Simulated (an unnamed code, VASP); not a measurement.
## Al4Si in VASP and in the unnamed code

```
Si Al
1.0
     2.81653    0.00000    0.00000
     0.00000    3.98318    0.00000
     0.00000    0.00000   21.63310
Si Al
1 4
Direct
  0.00000 0.00000 0.37340
  0.50000 0.50000 0.43490
  0.00000 0.00000 0.50000
  0.50000 0.50000 0.56510
  0.00000 0.00000 0.62660
```

Alike in both runs: task single point; functional LDA; k mesh 14 × 10 × 1; occupations fermi-dirac, width 0.08 eV; no spin polarisation.

|  | VASP | unnamed code |
| --- | --- | --- |
| version | VASP 6.6.1 | unnamed code |
| potentials or method | VASP PAW LDA potentials, release 64 (Si, Al), cutoff 520 eV | all-electron LAPW, scalar-relativistic |

```tsv
	VASP	unnamed code	unnamed code less VASP
rms of the force components (eV/Å)	0.258	0.258	-0.0001
```

LDA's correlation is that of Perdew and Zunger in VASP and of Perdew and Wang (1992) in the unnamed code. Atom by atom the forces differ by 0.002 eV/Å (rms over components). The unnamed code ran all-electron here, and VASP with PAW potentials.

Time and hardware:

- unnamed code: 20 s of wall time on 2 threads of an Intel Xeon 6975P-C (Granite Rapids), started by `dft run input.yaml --threads 2 --pin off --max-ram 4096MiB --backend cpu --events-out ev --progress --plain --runs-dir out`.

Each run was timed once on a shared host, so it is rough. A run may also have computed things that aren't shown. The unnamed code was a development build.
